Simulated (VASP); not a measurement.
# CO2 (I-42d) in VASP: further runs, part 2 of 2

VASP 6.6.1. Earlier steps stand in the parts before.

### 4 Single point, PBE

Input file INCAR:

```
  PREC = Accurate
  ENCUT = 1340
  EDIFF = 1E-6
  ISMEAR = 0
  SIGMA = 0.014
  LREAL = False
  LASPH = True
  NELM = 120
  ALGO = Normal
  ISIF = 2
  LWAVE = False
  LCHARG = True
  GGA = PE
  LELF = True
  LVHAR = True
  NBANDS = 25
  GGA_COMPAT = False
```

Input file KPOINTS:

```
Automatic mesh
0
Gamma
  9 9 9
```

Input file POSCAR:

```
CO2
1.0
   -1.9747270000      1.9747270000      3.0140580000
    1.9747270000     -1.9747270000      3.0140580000
    1.9747270000      1.9747270000     -3.0140580000
O C
4 2
Direct
    0.8750000000      0.9597980000      0.5847980000
    0.3750000000      0.2902020000      0.4152020000
    0.0402020000      0.6250000000      0.9152020000
    0.7097980000      0.1250000000      0.0847980000
    0.0000000000      0.0000000000      0.0000000000
    0.7500000000      0.2500000000      0.5000000000
```

Potentials or basis: VASP PAW PBE potentials, release 64 (O_h, C_h).

Command:

```sh
> cat potpaw_PBE.64/O_h/POTCAR potpaw_PBE.64/C_h/POTCAR > POTCAR
> mpirun -np 1 vasp_std > vasp.out
```

OUTCAR:

```text
PREC = Accurate
   ENCUT = 1340
   EDIFF = 1E-6
   ISMEAR = 0
   LREAL = False
   LASPH = True
   NELM = 120
   ISIF = 2
   GGA = PE

 ion  position               nearest neighbor table
   1  0.875  0.960  0.585-   5 1.40   6 1.40
   2  0.375  0.290  0.415-   5 1.40   6 1.40
   3  0.040  0.625  0.915-   6 1.40   5 1.40
   4  0.710  0.125  0.085-   5 1.40   6 1.40
   5  0.000  0.000  0.000-   1 1.40   2 1.40   4 1.40   3 1.40
   6  0.750  0.250  0.500-   1 1.40   3 1.40   4 1.40   2 1.40
[... 882 lines left out ...]
  -------------------------------------------------------------------------------------
  Total       -0.0715822     -0.0715822     -0.5470806      0.0000000     -0.0000000      0.0000000
  in kB       -2.4394373     -2.4394373    -18.6438733      0.0000000     -0.0000000      0.0000000
  external PRESSURE =      -7.8409160 kB  Pullay stress =       0.0000000 kB

 VOLUME and BASIS-vectors are now :
 -----------------------------------------------------------------------------
  energy-cutoff  :     1340.00
  volume of cell :       47.01
      direct lattice vectors                 reciprocal lattice vectors
    -1.974727000  1.974727000  3.014058000     0.000000000  0.253199556  0.165889309
     1.974727000 -1.974727000  3.014058000     0.253199556  0.000000000  0.165889309
     1.974727000  1.974727000 -3.014058000     0.253199556  0.253199556  0.000000000

 POSITION                                       TOTAL-FORCE (eV/Angst)
 -----------------------------------------------------------------------------------
      1.32227      0.98736      3.76757         0.012949      0.000000      0.000000
      0.65246      0.98736      0.75351        -0.012949      0.000000     -0.000000
      2.96209      0.65246     -0.75351         0.000000     -0.012949     -0.000000
     -0.98736      1.32227      2.26054         0.000000      0.012949      0.000000
      0.00000      0.00000      0.00000         0.000000      0.000000      0.000000
     -0.00000      1.97473      1.50703         0.000000      0.000000     -0.000000
 -----------------------------------------------------------------------------------
    total drift:                               -0.000000     -0.000000     -0.000000

  FREE ENERGIE OF THE ION-ELECTRON SYSTEM (eV)
  ---------------------------------------------------
  free  energy   TOTEN  =       -43.7004565181 eV

  energy  without entropy=      -43.7004565181  energy(sigma->0) =      -43.70045652
```

stdout:

```text
POSCAR found type information on POSCAR O C
 POSCAR found :  2 types and       6 ions
 scaLAPACK will be used
 LDA part: xc-table for (Slater+PW92), standard interpolation
 POSCAR, INCAR and KPOINTS ok, starting setup
 FFT: planning ... GRIDC
 FFT: planning ... GRID_SOFT
 FFT: planning ... GRID
 WAVECAR not read
 entering main loop
```

Run time: 8.4 min. Hardware: 1 thread of Intel Xeon Platinum 8488C (Sapphire Rapids), shared host; peak memory 0.51 GiB.

Results:

```
Free energy            : -43.7005 eV
Pressure               : -0.8 GPa
Largest force          : 0.013 eV/Å
Band gap on the k mesh : 7.71 eV (least direct gap 8.15 eV)
```

Forces on the atoms (eV/Å):
```
O    0.013  0.000  0.000
O   -0.013  0.000  0.000
O    0.000 -0.013  0.000
O    0.000  0.013  0.000
C    0.000  0.000  0.000
C    0.000  0.000  0.000
```

Levels at points of the mesh, in eV from the valence-band top:
```
           k point  band 14  band 15  band 16  band 17  band 18  band 19
(0.00, 0.00, 0.00)    -0.85    -0.85    -0.45     7.71     9.11     9.20
```

A k mesh can miss the band edges.

### 5 Single point, PBEsol

This run uses another cell than the first one, of 7.49 Å³/atom.

Input file INCAR:

```
SYSTEM = CO2
PREC = Accurate ; ENCUT = 1340
EDIFF = 1E-6 ; ISMEAR = -1
SIGMA = 0.05 ; LREAL = .FALSE.
LASPH = .TRUE. ; NELM = 120
ALGO = Normal ; ISIF = 2
LWAVE = .FALSE. ; LCHARG = .FALSE.
GGA = PS ; NBANDS = 25
GGA_COMPAT = .FALSE.
```

Input file KPOINTS:

```
regular mesh
0
G
  9 9 9
  0 0 0
```

Input file POSCAR:

```
CO2
1.0
   -1.9472280120      1.9472280120      2.9640853190
    1.9472280120     -1.9472280120      2.9640853190
    1.9472280120      1.9472280120     -2.9640853190
O C
4 2
Direct
    0.8750000000      0.9554254675      0.5804254675
    0.3750000000      0.2945745325      0.4195745325
    0.0445745325      0.6250000000      0.9195745325
    0.7054254675      0.1250000000      0.0804254675
    0.0000000000      0.0000000000      0.0000000000
    0.7500000000      0.2500000000      0.5000000000
```

Command:

```sh
> cat potpaw_PBE.64/O_h/POTCAR potpaw_PBE.64/C_h/POTCAR > POTCAR
> mpirun -np 1 vasp_std > vasp.out
```

Wall time 4.7 min (1 thread of AMD EPYC 7R43 (Zen 3), shared host); peak memory 0.44 GiB.

It converged, with:

```
Free energy            : -46.3877 eV
Pressure               : 2.0 GPa
Largest force          : 0.029 eV/Å
Band gap on the k mesh : 7.67 eV (least direct gap 8.05 eV)
```

Forces in eV/Å, atoms in the order of the input:
```
O   -0.029  0.000  0.000
O    0.029  0.000  0.000
O    0.000  0.029  0.000
O    0.000 -0.029  0.000
C    0.000  0.000  0.000
C    0.000  0.000  0.000
```

Stress tensor (GPa, compression positive):
```
2.03 0.00 0.00
0.00 2.03 0.00
0.00 0.00 1.87
```

Levels at points of the mesh, in eV from the valence-band top:
```csv
k point,band 12,band 13,band 14,band 15,band 16,band 17,band 18,band 19,band 20,band 21
"(0.00, 0.00, 0.00)",-1.31,-1.31,-0.85,-0.85,-0.38,7.67,9.60,9.60,9.65,12.42
```

Caveat: the PAW data sets were made with another functional, which shifts forces and pressure a little.

### 6 Summary

```csv
task,level,potentials or basis,cell,cutoff (eV),smearing,gap on the mesh (eV),pressure (GPa),largest force (eV/Å)
relaxation of cell and atoms,PBE,"VASP PAW PBE potentials, release 64 (O, C)","relaxed from a = 4.109 Å, angles 122.6, 122.6, 85.6°, 6 atoms, atomic positions A",600,fermi-dirac 0.05 eV,7.64,0.0,-
single point,PBE+D3(BJ),"VASP PAW PBE potentials, release 64 (O_h, C_h)","a = 4.083 Å, angles 122.4, 122.4, 86.0°, 6 atoms, atomic positions B",1340,fermi-dirac 0.05 eV,7.73,-0.4,-
single point,PBE,"VASP PAW PBE potentials, release 64 (O_h, C_h)","a = 4.109 Å, angles 122.6, 122.6, 85.6°, 6 atoms, atomic positions A",1340,gaussian 0.014 eV,7.71,-0.8,0.01
single point,PBEsol,"VASP PAW PBE potentials, release 64 (O_h, C_h)","a = 4.046 Å, angles 122.5, 122.5, 85.8°, 6 atoms, atomic positions C",1340,fermi-dirac 0.05 eV,7.67,2.0,0.03
```

Alike in all rows: no spin polarisation; k mesh 9 × 9 × 9.

Caveats: the PAW data sets were made with another functional, which shifts forces and pressure a little (at least some runs).

Total energies depend on the potentials used, so only differences within one code and one set of settings carry meaning.
